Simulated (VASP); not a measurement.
System: K, in a box.

```
K
1.0
    10.50000    0.00000    0.00000
     0.00000   11.00000    0.00000
     0.00000    0.00000   11.50000
K
1
Direct
  0.50000 0.50455 0.50000
```

Base run:

- Program: VASP 6.6.1
- Functional: PBE
- Potentials or basis: VASP PAW PBE potentials, release 64 (K_sv)
- Cutoff: 400 eV
- k mesh: 1 × 1 × 1
- Occupations: gaussian, width 0.005 eV
- Spin: collinear spin
- Starting moments: [0.5] μB

Its results: gap between the frontier levels 1.05 eV; net moment 1.00 μB per cell; site moments K +0.04 μB.

After a change of settings the same cell gave: gap between the frontier levels 0.84 eV; net moment 1.00 μB per cell; site moments K +0.03 μB. Which change was it?
A. dispersion from none to D3(BJ)
B. functional from PBE to RPBE
C. dispersion from none to D4

B.

Time and hardware: 4 timed runs behind this took 2.6 to 3.8 min of wall time each, on one MPI rank of Intel Xeon 8481C. The hosts were shared with other jobs.
